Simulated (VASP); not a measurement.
# Si17N24 (a cell with a defect) in VASP: single point with PBEsol

Aim: the single point of Si17N24 (a cell with a defect) with PBEsol.

Everything below comes from runs of VASP 6.6.1. Logs are shortened: lines on timing, memory, paths and dates and some standing lists are left out, and cuts for length are marked.

### 1 The cell of the first run

The cell holds a defect, 41 atoms: a = 7.625 Å, b = 7.625 Å, c = 8.731 Å, α = 90.00°, β = 90.00°, γ = 120.00°.

### 2 Single point, PBEsol

File INCAR:

```
SYSTEM = Si17N24
ALGO     = Normal         ! electronic algorithm
EDIFF    = 1E-6           ! SCF threshold, eV
ENCUT    = 520            ! plane-wave cutoff, eV
GGA      = PS             ! functional
GGA_COMPAT= .False.      
ISIF     = 2              ! what is computed and relaxed
ISMEAR   = -1             ! smearing method
LASPH    = .True.         ! aspherical terms in the spheres
LCHARG   = .False.        ! write CHGCAR
LREAL    = Auto         
LWAVE    = .False.        ! write WAVECAR
NBANDS   = 120            ! bands
NELM     = 120            ! most SCF steps
PREC     = Accurate       ! precision mode
SIGMA    = 0.05           ! smearing width, eV
```

File KPOINTS:

```
k-points
0
Gamma
  1 1 1
  0 0 0
```

File POSCAR:

```
Si17N24
1.0
    7.6247150000      0.0000000000      0.0000000000
   -3.8123570000      6.6031970000      0.0000000000
    0.0000000000      0.0000000000      8.7312990000
Si N
17 24
Direct
    0.1726900000      0.7688500000      0.0824000000
    0.1731000000      0.7664600000      0.4157700000
    0.1689600000      0.7589500000      0.7505400000
    0.2290500000      0.4058500000      0.0775900000
    0.2304300000      0.4045600000      0.4194000000
    0.5948300000      0.8253400000      0.0831500000
    0.5940400000      0.8234500000      0.4162300000
    0.5959100000      0.8215000000      0.7509000000
    0.8263600000      0.2304900000      0.2501200000
    0.8295900000      0.2287100000      0.5841600000
    0.8283900000      0.2302100000      0.9165900000
    0.7683100000      0.5931700000      0.2495300000
    0.7669500000      0.5902900000      0.5825800000
    0.7662100000      0.5915800000      0.9170300000
    0.4037600000      0.1763500000      0.2485100000
    0.4062300000      0.1723400000      0.5814100000
    0.4020500000      0.1749000000      0.9143200000
    0.3329300000      0.6682700000      0.0795300000
    0.3327400000      0.6658000000      0.4169100000
    0.3372900000      0.6720700000      0.7558700000
    0.6667100000      0.3327600000      0.2497600000
    0.6686900000      0.3301100000      0.5806600000
    0.6654900000      0.3308900000      0.9199500000
    0.3315700000      0.0298300000      0.0825700000
    0.3349200000      0.0274900000      0.4134200000
    0.3259900000      0.0274300000      0.7481700000
    0.9689500000      0.3007500000      0.0846300000
    0.9696100000      0.2975500000      0.4158600000
    0.9586500000      0.3120900000      0.7506300000
    0.6982000000      0.6676500000      0.0838200000
    0.7017200000      0.6695800000      0.4158600000
    0.7041600000      0.6684800000      0.7495000000
    0.6690600000      0.9678900000      0.2499300000
    0.6714300000      0.9653200000      0.5825600000
    0.6747900000      0.9678200000      0.9178400000
    0.0294400000      0.6992500000      0.2492000000
    0.0291800000      0.6993000000      0.5816500000
    0.0270500000      0.6999900000      0.9178700000
    0.3005600000      0.3344900000      0.2477000000
    0.3115500000      0.3280100000      0.5701300000
    0.3049600000      0.3315800000      0.9213400000
```

Potentials or basis: VASP PAW PBE potentials, release 64 (Si, N).

Launch:

```sh
$ cat potpaw_PBE.64/Si/POTCAR potpaw_PBE.64/N/POTCAR > POTCAR
$ mpirun -np 1 vasp_gam > vasp.out
```

OUTCAR:

```text
SYSTEM = Si17N24
   EDIFF = 1E-6
   ENCUT = 520
   GGA = PS
   ISIF = 2
   ISMEAR = -1
   LASPH = .True.
   LREAL = Auto
   NELM = 120
   PREC = Accurate

 ion  position               nearest neighbor table
   1  0.173  0.769  0.082-  38 1.73  36 1.74  24 1.74  18 1.74   3 2.90   2 2.91   4 3.01   6 3.03
                            12 3.05  14 3.05  17 3.06  15 3.06
   2  0.173  0.766  0.416-  37 1.73  19 1.73  36 1.74  25 1.74   1 2.91   3 2.92   5 3.00   7 3.02
                            12 3.05  16 3.05  13 3.06  15 3.08
   3  0.169  0.759  0.751-  20 1.71  38 1.74  37 1.74  26 1.78   1 2.90   2 2.92  14 3.04  13 3.04
                             8 3.05  17 3.10  16 3.11
   4  0.229  0.406  0.078-  41 1.69  27 1.73  18 1.75  39 1.76   5 2.98  11 3.00   1 3.01   6 3.02
                            17 3.03   9 3.06  15 3.07
   5  0.230  0.405  0.419-  40 1.68  28 1.73  19 1.74  39 1.76   4 2.98   2 3.00   7 3.01  10 3.02
                            15 3.05  16 3.05   9 3.06
   6  0.595  0.825  0.083-  35 1.72  33 1.73  30 1.74  18 1.74   8 2.90   7 2.91   4 3.02   1 3.03
                            14 3.05  11 3.05   9 3.05  12 3.06
   7  0.594  0.823  0.416-  34 1.73  31 1.74  33 1.74  19 1.74   6 2.91   8 2.92   5 3.01   2 3.02
                            12 3.05  13 3.06  10 3.06   9 3.06
   8  0.596  0.822  0.751-  20 1.72  32 1.73  35 1.75  34 1.75   6 2.90   7 2.92  14 3.02  13 3.04
                             3 3.05  10 3.07  11 3.07
   9  0.826  0.230  0.250-  27 1.72  28 1.73  21 1.74  33 1.75  11 2.91  10 2.92  12 3.01  15 3.04
[... 27 lines left out ...]
  28  0.970  0.298  0.416-   9 1.73   5 1.73  10 1.74
  29  0.959  0.312  0.751-  11 1.69  10 1.69
  30  0.698  0.668  0.084-  12 1.73   6 1.74  14 1.74
  31  0.702  0.670  0.416-  12 1.73   7 1.74  13 1.74
  32  0.704  0.668  0.749-  14 1.73  13 1.73   8 1.73
  33  0.669  0.968  0.250-   6 1.73   7 1.74   9 1.75
  34  0.671  0.965  0.583-   7 1.73   8 1.75  10 1.75
  35  0.675  0.968  0.918-   6 1.72  11 1.74   8 1.75
  36  0.029  0.699  0.249-  12 1.73   1 1.74   2 1.74
  37  0.029  0.699  0.582-   2 1.73  13 1.74   3 1.74
  38  0.027  0.700  0.918-   1 1.73  14 1.73   3 1.74
  39  0.301  0.334  0.248-  15 1.74   4 1.76   5 1.76
  40  0.312  0.328  0.570-  16 1.67   5 1.68
  41  0.305  0.332  0.921-   4 1.69  17 1.69

  LATTYP: Found a hexagonal cell.
 ALAT       =     7.6247150000
 C/A-ratio  =     1.1451311951

  Lattice vectors:

 A1 = (   7.6247150000,   0.0000000000,   0.0000000000)
 A2 = (  -3.8123570000,   6.6031970000,   0.0000000000)
 A3 = (   0.0000000000,   0.0000000000,   8.7312990000)

Analysis of symmetry for initial positions (statically):
=====================================================================
 Subroutine PRICEL returns:
 Original cell was already a primitive cell.

 Routine SETGRP: Setting up the symmetry group for a
 hexagonal supercell.

 Subroutine GETGRP returns: Found  1 space group operations
 (whereof  1 operations were pure point group operations)
 out of a pool of 24 trial point group operations.

The static configuration has the point symmetry C_1 .

Analysis of symmetry for dynamics (positions and initial velocities):
=====================================================================
 Subroutine PRICEL returns:
 Original cell was already a primitive cell.

 Routine SETGRP: Setting up the symmetry group for a
 hexagonal supercell.

 Subroutine GETGRP returns: Found  1 space group operations
 (whereof  1 operations were pure point group operations)
 out of a pool of 24 trial point group operations.

The dynamic configuration has the point symmetry C_1 .

 Subroutine INISYM returns: Found  1 space group operations
 (whereof  1 operations are pure point group operations),
 and found     1 'primitive' translations

----------------------------------------------------------------------------------------

                                     Primitive cell

  volume of cell :     439.5990

  direct lattice vectors                    reciprocal lattice vectors
     7.624715000  0.000000000  0.000000000     0.131152443  0.075720887  0.000000000
    -3.812357000  6.603197000  0.000000000     0.000000000  0.151441794  0.000000000
     0.000000000  0.000000000  8.731299000     0.000000000  0.000000000  0.114530495

  length of vectors
     7.624715000  7.624714848  8.731299000     0.151441791  0.151441794  0.114530495

  position of ions in fractional coordinates (direct lattice)
     0.172690000  0.768850000  0.082400000
     0.173100000  0.766460000  0.415770000
     0.168960000  0.758950000  0.750540000
     0.229050000  0.405850000  0.077590000
     0.230430000  0.404560000  0.419400000
     0.594830000  0.825340000  0.083150000
[... 33 lines left out ...]
     0.311550000  0.328010000  0.570130000
     0.304960000  0.331580000  0.921340000

  ion indices of the primitive-cell ions
   primitive index   ion index
                 1           1
                 2           2
                 3           3
                 4           4
                 5           5
                 6           6
[... 33 lines left out ...]
                40          40
                41          41

----------------------------------------------------------------------------------------

 KPOINTS: k-points

Automatic generation of k-mesh.
 Grid dimensions read from file:
 generate k-points for:    1    1    1

 Generating k-lattice:

  Cartesian coordinates                     Fractional coordinates (reciprocal lattice)
     0.131152443  0.075720887  0.000000000     1.000000000 -0.000000000  0.000000000
     0.000000000  0.151441794  0.000000000     0.000000000  1.000000000  0.000000000
     0.000000000  0.000000000  0.114530495     0.000000000  0.000000000  1.000000000

  Length of vectors
     0.151441791  0.151441794  0.114530495

  Shift w.r.t. Gamma in fractional coordinates (k-lattice)
     0.000000000  0.000000000  0.000000000

 Subroutine IBZKPT returns following result:
 ===========================================

 Found      1 irreducible k-points:

 Following reciprocal coordinates:
            Coordinates               Weight
  0.000000  0.000000  0.000000      1.000000
   k-points           NKPTS =      1   k-points in BZ     NKDIM =      1   number of bands    NBANDS=    120
   number of dos      NEDOS =    301   number of ions     NIONS =     41
   total plane-waves  NPLWV = 252000
   dimension x,y,z NGX =    60 NGY =   60 NGZ =   70
   dimension x,y,z NGXF=   120 NGYF=  120 NGZF=  140
   ions per type =              17  24
   NGX,Y,Z   is equivalent  to a cutoff of  13.08, 13.08, 13.33 a.u.
   NGXF,Y,Z  is equivalent  to a cutoff of  26.16, 26.16, 26.66 a.u.
 SYSTEM =  Si17N24
   PREC   = accura    normal or accurate (medium, high low for compatibility)
   ISTART =      0    job   : 0-new  1-cont  2-samecut
   ICHARG =      2    charge: 1-file 2-atom 10-const
   ISPIN  =      1    spin polarized calculation?
   LNONCOLLINEAR =      F non collinear calculations
   LSORBIT =      F    spin-orbit coupling
   LASPH  =      T    aspherical Exc in radial PAW
   ENCUT  =  520.0 eV  38.22 Ry    6.18 a.u.  14.18 14.18 16.23*2*pi/ulx,y,z
   NELM   =    120;   NELMIN=  2; NELMDL= -5     # of ELM steps
   EDIFF  = 0.1E-05   stopping-criterion for ELM
   LREAL  =      T    real-space projection
   EDIFFG = 0.1E-04   stopping-criterion for IOM
   NSW    =      0    number of steps for IOM
   IBRION =     -1    ionic relax: 0-MD 1-quasi-New 2-CG
   NFREE  =      0    steps in history (QN), initial steepest desc. (CG)
   ISIF   =      2    stress and relaxation
   ISYM   =      2    0-nonsym 1-usesym 2-fastsym
   POTIM  = 0.5000    time-step for ionic-motion
   TEBEG  =    0.0;   TEEND  =   0.0 temperature during run
   PSTRESS=    0.0 pullay stress
   NELECT =     188.0000    total number of electrons
   NUPDOWN=      -1.0000    fix difference up-down
   EMIN   =  10.00;   EMAX   =-10.00  energy-range for DOS
   EFERMI =   0.00;   METHOD = LEGACY
   ISMEAR =    -1;   SIGMA  =   0.05  broadening in eV -4-tet -1-fermi 0-gaus
   EFERMI_NEDOS =   21; number of points for ismear=-14 and -15
   IALGO  =     38    algorithm
   IMIX   =      4    mixing-type and parameters
     AMIX     =   0.40;   BMIX     =  1.00
     AMIX_MAG =   1.60;   BMIX_MAG =  1.00
  volume/ion in A,a.u.               =      10.72        72.36
  Fermi-wavevector in a.u.,A,eV,Ry     =   1.233413  2.330813 20.698648  1.521308
  Thomas-Fermi vector in A             =   2.368144
   LORBIT       =      0    0 simple, 1 ext, 2 COOP (PROOUT), +10 PAW based schemes
   GGA     = PS    functional components
   LHFCALC =     F    Hartree Fock is set to
   AEXX    =    0.0000 exact exchange contribution
   IVDW    =     0    specifies the selected vdW correction
   LEPSILON=     F    determine dielectric tensor
   LRPA    =     F    only Hartree local field effects (RPA)
 non-spin polarized calculation
  energy-cutoff  :      520.00
  volume of cell :      439.60
 maximum number of plane-waves:      5954
 NGX is ok and might be reduce to    60
   NGX = 29   NGY = 29   NGZ = 33

 number of electron     187.9999999 magnetization

 Free energy of the ion-electron system (eV)
  ---------------------------------------------------
  ext. energy  EPLUGINS =         0.00000000
  ---------------------------------------------------
  free energy    TOTEN  =      -341.99978468 eV

  energy without entropy =     -341.81211843  energy(sigma->0) =     -341.90595156

 E-fermi :   5.9842     XC(G=0): -10.8316

 val. band max:        5.9150613772   @ k =   0.0000   0.0000   0.0000
 cond. band min:       6.0570910242   @ k =   0.0000   0.0000   0.0000
 fundamental gap:      0.1420296470
 Fermi energy:         5.9841973732

 k-point     1 :       0.0000    0.0000    0.0000
  band No.  band energies     occupation
      1     -12.0411      2.00000
      2     -10.8704      2.00000
      3     -10.7623      2.00000
      4     -10.6470      2.00000
      5     -10.4214      2.00000
      6     -10.0123      2.00000
[... 98 lines left out ...]
    105      11.4374      0.00000
    106      11.9209      0.00000
 [bands above 106 left out]

------------------------ aborting loop because EDIFF is reached ----------------------------------------

  FORCE on cell =-STRESS in cart. coord.  units (eV):
  Direction    XX          YY          ZZ          XY          YZ          ZX
  --------------------------------------------------------------------------------------
  -------------------------------------------------------------------------------------
  Total       -0.0888596     -0.3713848      7.1421738     -0.6532237      0.5388638     -0.3134509
  in kB       -0.3238606     -1.3535613     26.0306052     -2.3807608      1.9639610     -1.1424135
  external PRESSURE =       8.1177278 kB  Pullay stress =       0.0000000 kB

 VOLUME and BASIS-vectors are now :
 -----------------------------------------------------------------------------
  energy-cutoff  :      520.00
  volume of cell :      439.60
      direct lattice vectors                 reciprocal lattice vectors
     7.624715000  0.000000000  0.000000000     0.131152443  0.075720887  0.000000000
    -3.812357000  6.603197000  0.000000000     0.000000000  0.151441794  0.000000000
     0.000000000  0.000000000  8.731299000     0.000000000  0.000000000  0.114530495

 POSITION                                       TOTAL-FORCE (eV/Angst)
 -----------------------------------------------------------------------------------
     -1.61442      5.07687      0.71946         0.044650      0.180279      0.131319
     -1.60218      5.06109      3.63021         0.048967      0.295270     -0.113163
     -1.60512      5.01150      6.55319         0.420610      0.292116     -0.039884
      0.19920      2.67991      0.67746         0.215285     -0.090308      0.071941
      0.21464      2.67139      3.66191         0.211616     -0.167765     -0.126677
      1.38892      5.44988      0.72601         0.121633     -0.130905      0.129215
[... 33 lines left out ...]
      1.12499      2.16591      4.97798        -0.168711      0.021257      0.298945
      1.06113      2.18949      8.04450         0.088272     -0.224337     -0.154098
 -----------------------------------------------------------------------------------
    total drift:                                0.005340      0.002637      0.004966

  FREE ENERGIE OF THE ION-ELECTRON SYSTEM (eV)
  ---------------------------------------------------
  free  energy   TOTEN  =      -341.9997846789 eV

  energy  without entropy=     -341.8121184313  energy(sigma->0) =     -341.90595156
```

Wall time 2.3 min (1 thread of Intel Xeon 8481C, shared host); peak memory 0.51 GiB.

What came out:

| Quantity | Value |
| --- | --- |
| Free energy | -341.9998 eV |
| Pressure | 0.8 GPa |
| Largest force | 0.514 eV/Å |

Forces in eV/Å, atoms in the order of the input:
```
Si   0.045  0.180  0.131
Si   0.049  0.295 -0.113
Si   0.421  0.292 -0.040
Si   0.215 -0.090  0.072
Si   0.212 -0.168 -0.127
Si   0.122 -0.131  0.129
Si   0.113 -0.027 -0.081
Si  -0.225 -0.083 -0.037
Si  -0.234 -0.094  0.051
Si   0.165 -0.078  0.033
Si   0.049 -0.010 -0.026
Si  -0.110 -0.125 -0.028
Si  -0.183  0.137 -0.027
Si  -0.206  0.006  0.067
Si   0.060  0.241  0.019
Si  -0.052  0.068 -0.047
Si  -0.063  0.199  0.006
N   -0.016  0.057  0.159
N    0.013  0.058 -0.039
N   -0.044  0.043 -0.165
N   -0.027 -0.118  0.019
N   -0.132 -0.137  0.246
N   -0.075 -0.169 -0.367
N   -0.076 -0.128 -0.113
N   -0.117 -0.197  0.107
N   -0.153 -0.054  0.096
N   -0.246 -0.128 -0.130
N   -0.273 -0.099  0.063
N   -0.203  0.039 -0.071
N    0.217  0.082 -0.076
N    0.161 -0.011  0.106
N    0.230  0.002 -0.035
N    0.044 -0.066 -0.008
N    0.099  0.015  0.246
N    0.121 -0.056 -0.217
N    0.235  0.148  0.008
N    0.143  0.077  0.056
N    0.167  0.142 -0.056
N   -0.365  0.091  0.041
N   -0.169  0.021  0.299
N    0.088 -0.224 -0.154
```

Stress tensor (GPa, compression positive):
```
-0.03 -0.24 -0.11
-0.24 -0.14  0.20
-0.11  0.20  2.60
```

Levels at points of the mesh, in eV from the Fermi level:
```
           k point  band 91  band 92  band 93  band 94  band 95  band 96  band 97  band 98
(0.00, 0.00, 0.00)    -0.32    -0.22    -0.10    -0.07     0.07     0.09     4.38     4.75
```

Caveat: the k points lie up to 0.95 Å⁻¹ apart, too coarse for converged energies, forces and pressures; the PAW data sets were made with another functional, which shifts forces and pressure a little.
